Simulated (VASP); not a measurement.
# Mn (Im-3m) in VASP: further runs

The runs below take Mn through single point, relaxation of cell and atoms, with PBEsol.

Everything below comes from runs of VASP 6.6.1. Logs are shortened: lines on timing, memory, paths and dates and some standing lists are left out, and cuts for length are marked.

## 1. The cell of the first run

Symmetry: Im-3m, No. 229, cubic system. Conventional cell: a = 2.915 Å, b = 2.915 Å, c = 2.915 Å, α = 90.00°, β = 90.00°, γ = 90.00°. Mn (site symmetry m-3m) has 14 Mn at 2.52 to 2.92 Å within 3.3 Å.

This isn't the form of Mn at room conditions, which is a 58-atom cubic cell.

## 2. Single point, PBEsol, collinear spin, ferromagnetic start

INCAR reads:

```
SYSTEM = Mn
PREC = Accurate ; ENCUT = 500
EDIFF = 1E-6 ; ISMEAR = 0
SIGMA = 0.1 ; LREAL = .False.
LASPH = .True. ; NELM = 200
ALGO = Normal ; ISIF = 2
LWAVE = .False. ; LCHARG = .False.
ISPIN = 2 ; MAGMOM = 4
LORBIT = 11 ; LMAXMIX = 4
GGA = PS ; NBANDS = 16
GGA_COMPAT = .False.
```

KPOINTS reads:

```
regular mesh
0
Gamma
  8 8 8
  0 0 0
```

POSCAR reads:

```
Mn
1.0
   -1.4576193891      1.4576193891      1.4576193891
    1.4576193891     -1.4576193891      1.4576193891
    1.4576193891      1.4576193891     -1.4576193891
Mn
1
Direct
    0.0000000000      0.0000000000      0.0000000000
```

Potentials or basis: VASP PAW PBE potentials, release 64 (Mn_pv).

Launch:

```sh
$ cat potpaw_PBE.64/Mn_pv/POTCAR > POTCAR
$ mpirun -np 1 vasp_std > vasp.out
```

OUTCAR:

```text
SYSTEM = Mn
   PREC = Accurate
   ENCUT = 500
   EDIFF = 1E-6
   ISMEAR = 0
   LREAL = .False.
   LASPH = .True.
   NELM = 200
   ISIF = 2
   ISPIN = 2
   LORBIT = 11
   GGA = PS

 ion  position               nearest neighbor table
   1  0.000  0.000  0.000-

  LATTYP: Found a body centered cubic cell.
 ALAT       =     2.9152387782

  Lattice vectors:

 A1 = (  -1.4576193891,   1.4576193891,   1.4576193891)
 A2 = (   1.4576193891,  -1.4576193891,   1.4576193891)
 A3 = (   1.4576193891,   1.4576193891,  -1.4576193891)

Analysis of symmetry for initial positions (statically):
=====================================================================
 Subroutine PRICEL returns:
 Original cell was already a primitive cell.

 Routine SETGRP: Setting up the symmetry group for a
 body centered cubic supercell.

 Subroutine GETGRP returns: Found 48 space group operations
 (whereof 48 operations were pure point group operations)
 out of a pool of 48 trial point group operations.

The static configuration has the point symmetry O_h .

Analysis of symmetry for dynamics (positions and initial velocities):
=====================================================================
 Subroutine PRICEL returns:
 Original cell was already a primitive cell.

 Routine SETGRP: Setting up the symmetry group for a
 body centered cubic supercell.

 Subroutine GETGRP returns: Found 48 space group operations
 (whereof 48 operations were pure point group operations)
 out of a pool of 48 trial point group operations.

The dynamic configuration has the point symmetry O_h .

Analysis of structural, dynamic, and magnetic symmetry:
=====================================================================
 Subroutine PRICEL returns:
 Original cell was already a primitive cell.

 Routine SETGRP: Setting up the symmetry group for a
 body centered cubic supercell.

 Subroutine GETGRP returns: Found 48 space group operations
 (whereof 48 operations were pure point group operations)
 out of a pool of 48 trial point group operations.

The overall configuration has the point symmetry O_h .

 Subroutine INISYM returns: Found 48 space group operations
 (whereof 48 operations are pure point group operations),
 and found     1 'primitive' translations

----------------------------------------------------------------------------------------

                                     Primitive cell

  volume of cell :      12.3877

  direct lattice vectors                    reciprocal lattice vectors
    -1.457619389  1.457619389  1.457619389     0.000000000  0.343025075  0.343025075
     1.457619389 -1.457619389  1.457619389     0.343025075  0.000000000  0.343025075
     1.457619389  1.457619389 -1.457619389     0.343025075  0.343025075  0.000000000

  length of vectors
     2.524670840  2.524670840  2.524670840     0.485110713  0.485110713  0.485110713

  position of ions in fractional coordinates (direct lattice)
     0.000000000  0.000000000  0.000000000

  ion indices of the primitive-cell ions
   primitive index   ion index
                 1           1

----------------------------------------------------------------------------------------

 KPOINTS: regular mesh

Automatic generation of k-mesh.
 Grid dimensions read from file:
 generate k-points for:    8    8    8

 Generating k-lattice:

  Cartesian coordinates                     Fractional coordinates (reciprocal lattice)
     0.000000000  0.042878134  0.042878134     0.125000000  0.000000000  0.000000000
     0.042878134  0.000000000  0.042878134     0.000000000  0.125000000  0.000000000
     0.042878134  0.042878134  0.000000000     0.000000000  0.000000000  0.125000000

  Length of vectors
     0.060638839  0.060638839  0.060638839

  Shift w.r.t. Gamma in fractional coordinates (k-lattice)
     0.000000000  0.000000000  0.000000000

 Subroutine IBZKPT returns following result:
 ===========================================

 Found     29 irreducible k-points:

 Following reciprocal coordinates:
            Coordinates               Weight
  0.000000  0.000000  0.000000      1.000000
  0.125000  0.000000  0.000000     12.000000
  0.250000  0.000000  0.000000     12.000000
  0.375000  0.000000  0.000000     12.000000
  0.500000  0.000000  0.000000      6.000000
  0.125000  0.125000  0.000000     24.000000
[... 16 lines left out ...]
 -0.250000  0.250000  0.250000      6.000000
 -0.375000  0.375000  0.250000     24.000000
 [... further k-points ...]
   k-points           NKPTS =     29   k-points in BZ     NKDIM =     29   number of bands    NBANDS=     16
   number of dos      NEDOS =    301   number of ions     NIONS =      1
   total plane-waves  NPLWV =   5832
   dimension x,y,z NGX =    18 NGY =   18 NGZ =   18
   dimension x,y,z NGXF=    36 NGYF=   36 NGZF=   36
   ions per type =               1
   NGX,Y,Z   is equivalent  to a cutoff of  11.85, 11.85, 11.85 a.u.
   NGXF,Y,Z  is equivalent  to a cutoff of  23.71, 23.71, 23.71 a.u.
 SYSTEM =  Mn
   PREC   = accura    normal or accurate (medium, high low for compatibility)
   ISTART =      0    job   : 0-new  1-cont  2-samecut
   ICHARG =      2    charge: 1-file 2-atom 10-const
   ISPIN  =      2    spin polarized calculation?
   LNONCOLLINEAR =      F non collinear calculations
   LSORBIT =      F    spin-orbit coupling
   LASPH  =      T    aspherical Exc in radial PAW
   ENCUT  =  500.0 eV  36.75 Ry    6.06 a.u.   4.60  4.60  4.60*2*pi/ulx,y,z
   NELM   =    200;   NELMIN=  2; NELMDL= -5     # of ELM steps
   EDIFF  = 0.1E-05   stopping-criterion for ELM
   LREAL  =      F    real-space projection
   EDIFFG = 0.1E-04   stopping-criterion for IOM
   NSW    =      0    number of steps for IOM
   IBRION =     -1    ionic relax: 0-MD 1-quasi-New 2-CG
   NFREE  =      0    steps in history (QN), initial steepest desc. (CG)
   ISIF   =      2    stress and relaxation
   ISYM   =      2    0-nonsym 1-usesym 2-fastsym
   POTIM  = 0.5000    time-step for ionic-motion
   TEBEG  =    0.0;   TEEND  =   0.0 temperature during run
   PSTRESS=    0.0 pullay stress
   NELECT =      13.0000    total number of electrons
   NUPDOWN=      -1.0000    fix difference up-down
   EMIN   =  10.00;   EMAX   =-10.00  energy-range for DOS
   EFERMI =   0.00;   METHOD = LEGACY
   ISMEAR =     0;   SIGMA  =   0.10  broadening in eV -4-tet -1-fermi 0-gaus
   EFERMI_NEDOS =   21; number of points for ismear=-14 and -15
   IALGO  =     38    algorithm
   IMIX   =      4    mixing-type and parameters
     AMIX     =   0.40;   BMIX     =  1.00
     AMIX_MAG =   1.60;   BMIX_MAG =  1.00
  volume/ion in A,a.u.               =      12.39        83.60
  Fermi-wavevector in a.u.,A,eV,Ry     =   1.663637  3.143817 37.656667  2.767687
  Thomas-Fermi vector in A             =   2.750319
   LORBIT       =     11    0 simple, 1 ext, 2 COOP (PROOUT), +10 PAW based schemes
   GGA     = PS    functional components
   LHFCALC =     F    Hartree Fock is set to
   AEXX    =    0.0000 exact exchange contribution
   IVDW    =     0    specifies the selected vdW correction
   LEPSILON=     F    determine dielectric tensor
   LRPA    =     F    only Hartree local field effects (RPA)
 spin polarized calculation
 Gauss-broadening in eV      SIGMA  =   0.10
  energy-cutoff  :      500.00
  volume of cell :       12.39
 maximum number of plane-waves:       325
   NGX =  9   NGY =  9   NGZ =  9

 number of electron      12.9999973 magnetization       0.9995244

 Free energy of the ion-electron system (eV)
  ---------------------------------------------------
  ext. energy  EPLUGINS =         0.00000000
  ---------------------------------------------------
  free energy    TOTEN  =        -9.39151706 eV

  energy without entropy =       -9.38179319  energy(sigma->0) =       -9.38665512

 E-fermi :   8.5811     XC(G=0): -13.3322

 val. band max:        8.5593073866   @ k =   0.3750   0.2500   0.0000
 cond. band min:       8.5954758754   @ k =   0.1250   0.1250   0.0000
 fundamental gap:      0.0361684887
 Fermi energy:         8.5810534544

 spin component 1

 k-point     1 :       0.0000    0.0000    0.0000
  band No.  band energies     occupation
      1     -39.6023      1.00000
      2     -39.6023      1.00000
      3     -39.6023      1.00000
      4       0.7025      1.00000
      5       7.0796      1.00000
      6       7.0796      1.00000
[... 8 lines left out ...]
     15      39.0379      0.00000
     16      40.3224      0.00000

 k-point     2 :       0.1250    0.0000    0.0000
  band No.  band energies     occupation
      1     -39.6732      1.00000
      2     -39.6254      1.00000
      3     -39.6023      1.00000
      4       1.3120      1.00000
      5       6.8971      1.00000
      6       7.0387      1.00000
[... 8 lines left out ...]
     15      36.3589      0.00000
     16      39.0333      0.00000
[... 387 lines left out ...]
      5       6.3866      1.00000
      6       7.5056      1.00000
[... 8 lines left out ...]
     15      40.5321      0.00000
     16      40.5321      0.00000

 k-point    24 :      -0.3750    0.3750    0.2500
  band No.  band energies     occupation
      1     -39.9550      1.00000
      2     -39.8254      1.00000
      3     -39.7782      1.00000
      4       5.0698      1.00000
      5       5.6804      1.00000
      6       7.5205      1.00000
[... 8 lines left out ...]
     15      39.2735      0.00000
     16      39.4313      0.00000

 [... further k-points ...]

 spin component 2

 k-point     1 :       0.0000    0.0000    0.0000
  band No.  band energies     occupation
      1     -38.4690      1.00000
      2     -38.4690      1.00000
      3     -38.4690      1.00000
      4       0.8403      1.00000
      5       7.9059      1.00000
      6       7.9059      1.00000
[... 8 lines left out ...]
     15      40.6277      0.00000
     16      40.6278      0.00000

 k-point     2 :       0.1250    0.0000    0.0000
  band No.  band energies     occupation
      1     -38.5434      1.00000
      2     -38.4931      1.00000
      3     -38.4691      1.00000
      4       1.4528      1.00000
      5       7.7084      1.00000
      6       7.8558      1.00000
[... 8 lines left out ...]
     15      36.7387      0.00000
     16      39.3025      0.00000
[... 387 lines left out ...]
      5       7.3859      1.00000
      6       8.3029      0.99996
[... 8 lines left out ...]
     15      40.7059      0.00000
     16      40.7059      0.00000

 k-point    24 :      -0.3750    0.3750    0.2500
  band No.  band energies     occupation
      1     -38.8378      1.00000
      2     -38.7016      1.00000
      3     -38.6526      1.00000
      4       5.6661      1.00000
      5       6.5628      1.00000
      6       8.3195      0.99989
[... 8 lines left out ...]
     15      39.6484      0.00000
     16      40.6110      0.00000

 [... further k-points ...]
[... 5 lines left out ...]
  --------------------------------------------------------------------------------------
  -------------------------------------------------------------------------------------
  Total       -2.4954319     -2.4954319     -2.4954319     -0.0000000      0.0000000      0.0000000
  in kB     -322.7482563   -322.7482563   -322.7482563     -0.0000000      0.0000000      0.0000000
  external PRESSURE =    -322.7482563 kB  Pullay stress =       0.0000000 kB

 VOLUME and BASIS-vectors are now :
 -----------------------------------------------------------------------------
  energy-cutoff  :      500.00
  volume of cell :       12.39
      direct lattice vectors                 reciprocal lattice vectors
    -1.457619389  1.457619389  1.457619389     0.000000000  0.343025075  0.343025075
     1.457619389 -1.457619389  1.457619389     0.343025075  0.000000000  0.343025075
     1.457619389  1.457619389 -1.457619389     0.343025075  0.343025075  0.000000000

 POSITION                                       TOTAL-FORCE (eV/Angst)
 -----------------------------------------------------------------------------------
      0.00000      0.00000      0.00000        -0.000000      0.000000      0.000000
 -----------------------------------------------------------------------------------
    total drift:                                0.000000      0.000000     -0.000000

  FREE ENERGIE OF THE ION-ELECTRON SYSTEM (eV)
  ---------------------------------------------------
  free  energy   TOTEN  =        -9.3915170588 eV

  energy  without entropy=       -9.3817931850  energy(sigma->0) =       -9.38665512

 total charge

# of ion       s       p       d       tot
------------------------------------------
    1        0.370   6.322   5.042  11.735

 magnetization (x)

# of ion       s       p       d       tot
------------------------------------------
    1       -0.005  -0.019   1.032   1.007
```

Run time: 17 s. Hardware: 1 thread of Intel Xeon Platinum 8488C (Sapphire Rapids), shared host; peak memory 0.12 GiB.

What came out:

```yaml
Free_energy: -9.3915 eV
Pressure: -32.3 GPa
Band_gap_on_the_k_mesh: zero (filled and empty bands overlap)
Net_moment: 1.00 μB per cell
Site_moments: Mn +1.01 μB
Valence_electrons_inside_the_program's_atomic_spheres: Mn 11.73
```

Caveat: the k points lie up to 0.38 Å⁻¹ apart, too coarse for converged energies and pressures of a metal; the PAW data sets were made with another functional, which shifts forces and pressure a little.

## 3. Single point, PBEsol, collinear spin, ferromagnetic start

This run uses another cell than the first one, of 10.43 Å³/atom.

INCAR reads:

```
SYSTEM = Mn
PREC = Accurate
ENCUT = 500
EDIFF = 1E-6
ISMEAR = 0
SIGMA = 0.1
LREAL = .False.
LASPH = .True.
NELM = 200
ALGO = Normal
ISIF = 2
LWAVE = .False.
LCHARG = .False.
ISPIN = 2
MAGMOM = 1.11
LORBIT = 11
LMAXMIX = 4
GGA = PS
NBANDS = 16
GGA_COMPAT = .False.
```

KPOINTS reads:

```
Automatic mesh
0
Gamma
  10 10 10
  0 0 0
```

POSCAR reads:

```
Mn
1.0
   -1.3761773965      1.3761773965      1.3761773965
    1.3761773965     -1.3761773965      1.3761773965
    1.3761773965      1.3761773965     -1.3761773965
Mn
1
Direct
    0.0000000000      0.0000000000      0.0000000000
```

Potentials or basis: VASP PAW PBE potentials, release 64 (Mn_pv).

Launch:

```sh
$ cat potpaw_PBE.64/Mn_pv/POTCAR > POTCAR
$ mpirun -np 1 vasp_std > vasp.out
```

Wall time 18 s (1 thread of Intel Xeon Platinum 8488C (Sapphire Rapids), shared host); peak memory 0.12 GiB.

Results (log left out):

| Property | Result |
| --- | --- |
| Free energy | -9.5972 eV |
| Pressure | -0.2 GPa |
| Net moment | 0.45 μB per cell |
| Site moments | Mn +0.45 μB |
| Valence electrons inside the program's atomic spheres | Mn 12.04 |

Levels at points of the mesh, in eV from the Fermi level:
Spin up:
| k point | band 3 | band 4 | band 5 | band 6 | band 7 | band 8 | band 9 | band 10 | band 11 | band 12 |
| --- | --- | --- | --- | --- | --- | --- | --- | --- | --- | --- |
| (0.00, 0.00, 0.00) | -48.07 | -8.85 | -1.82 | -1.82 | -1.82 | 0.08 | 0.08 | 23.98 | 23.98 | 23.98 |
| (0.50, 0.00, 0.00) | -48.07 | -5.28 | -3.33 | 0.12 | 0.39 | 0.66 | 1.85 | 9.50 | 18.16 | 22.06 |
| (0.50, 0.50, 0.50) | -48.65 | -5.21 | -5.21 | 1.48 | 1.48 | 1.48 | 10.79 | 10.79 | 10.79 | 17.55 |
Spin down:
```
           k point  band 4  band 5  band 6  band 7  band 8  band 9
(0.00, 0.00, 0.00)   -8.76   -1.45   -1.45   -1.45    0.64    0.64
(0.50, 0.00, 0.00)   -5.01   -2.99    0.62    0.74    0.97    2.29
(0.50, 0.50, 0.50)   -4.84   -4.84    1.90    1.90    1.90   10.89
```

Caveat: the PAW data sets were made with another functional, which shifts forces and pressure a little.

## 4. Relaxation of cell and atoms, PBEsol, collinear spin, ferromagnetic start

INCAR reads:

```
SYSTEM = Mn
PREC = Accurate ; ENCUT = 500
EDIFF = 1E-7 ; ISMEAR = 0
SIGMA = 0.1 ; LREAL = .False.
LASPH = .True. ; NELM = 200
ALGO = Normal ; ISIF = 3
LWAVE = .False. ; LCHARG = .False.
ISPIN = 2 ; MAGMOM = 1.11
LORBIT = 11 ; LMAXMIX = 4
GGA = PS ; IBRION = 2
NSW = 80 ; EDIFFG = -0.05
GGA_COMPAT = .False. ; NELMIN = 4
```

KPOINTS is that of step 3.

POSCAR reads:

```
Mn
1.0
   -1.4576193891      1.4576193891      1.4576193891
    1.4576193891     -1.4576193891      1.4576193891
    1.4576193891      1.4576193891     -1.4576193891
Mn
1
Direct
    0.0000000000      0.0000000000      0.0000000000
```

Launch:

```sh
$ cat potpaw_PBE.64/Mn_pv/POTCAR > POTCAR
$ mpirun -np 1 vasp_std > vasp.out
```

Run time: 58 s. Hardware: 1 thread of Intel Xeon Platinum 8488C (Sapphire Rapids), shared host; peak memory 0.13 GiB.

It converged, with:

| Property | Result |
| --- | --- |
| Free energy | -9.5915 eV |
| Relaxed volume | 10.39 Å³/atom |
| Relaxed cell | a = 2.381 Å, b = 2.381 Å, c = 2.381 Å, α = 109.47°, β = 109.47°, γ = 109.47° |
| Space group after relaxing (to 0.1 Å) | Im-3m (No. 229) |
| Energy gained by relaxing | 210.1 meV/atom |
| Ionic steps | 5 |
| Pressure after relaxing | 0.0 GPa |
| Net moment | 0.00 μB per cell |
| Valence electrons inside the program's atomic spheres | Mn 12.05 |

Step by step:
| step | energy change (eV) | largest force (eV/Å) | pressure (GPa) | volume (Å³) |
| --- | --- | --- | --- | --- |
| 1 | 0.0000 | 0.0000 | -30.96 | 12.39 |
| 2 | 0.2198 | 0.0000 | 90.42 | 8.57 |
| 3 | -0.2077 | 0.0000 | -4.62 | 10.55 |
| 4 | -0.2100 | 0.0000 | -1.11 | 10.42 |
| 5 | -0.2101 | 0.0000 | 0.00 | 10.39 |

Final structure:
```
CELL_PARAMETERS angstrom
-1.37445 1.37445 1.37445
1.37445 -1.37445 1.37445
1.37445 1.37445 -1.37445
ATOMIC_POSITIONS crystal
Mn 0.00000 0.00000 0.00000
```

Levels at points of the mesh, in eV from the Fermi level:
Spin up:
| k point | band 4 | band 5 | band 6 | band 7 | band 8 | band 9 |
| --- | --- | --- | --- | --- | --- | --- |
| (0.00, 0.00, 0.00) | -8.84 | -1.67 | -1.67 | -1.67 | 0.33 | 0.33 |
| (0.50, 0.00, 0.00) | -5.19 | -3.21 | 0.34 | 0.65 | 0.68 | 2.05 |
| (0.50, 0.50, 0.50) | -5.08 | -5.08 | 1.66 | 1.66 | 1.66 | 10.86 |
Spin down:
```tsv
k point	band 3	band 4	band 5	band 6	band 7	band 8	band 9	band 10
(0.00, 0.00, 0.00)	-47.85	-8.84	-1.67	-1.67	-1.67	0.33	0.33	24.00
(0.50, 0.00, 0.00)	-47.85	-5.19	-3.21	0.34	0.65	0.68	2.05	9.66
(0.50, 0.50, 0.50)	-48.44	-5.08	-5.08	1.66	1.66	1.66	10.86	10.86
```

Caveat: the volume moved by over 15 % at a fixed basis, so the end points are rough; the PAW data sets were made with another functional, which shifts forces and pressure a little.

## 5. The runs side by side

```csv
task,cell,k mesh,gap on the mesh (eV),pressure (GPa),moment (μB)
single point,"a = 2.525 Å, angles 109.5°, 1 atom",8 × 8 × 8,none,-32.3,1.00
single point,"a = 2.384 Å, angles 109.5°, 1 atom",10 × 10 × 10,none,-0.2,0.45
relaxation of cell and atoms,"relaxed from a = 2.525 Å, angles 109.5°, 1 atom",10 × 10 × 10,none,0.0,0.00
```

Alike in all rows: level PBEsol; potentials or basis VASP PAW PBE potentials, release 64 (Mn_pv); spin collinear, ferromagnetic start; cutoff (eV) 500; smearing gaussian 0.1 eV.

Caveats: some runs use coarse meshes; the PAW data sets were made with another functional, which shifts forces and pressure a little; the volume moved by over 15 % at a fixed basis, so the end points are rough (at least some runs).

Absolute energies hang on the potentials; compare differences alone.
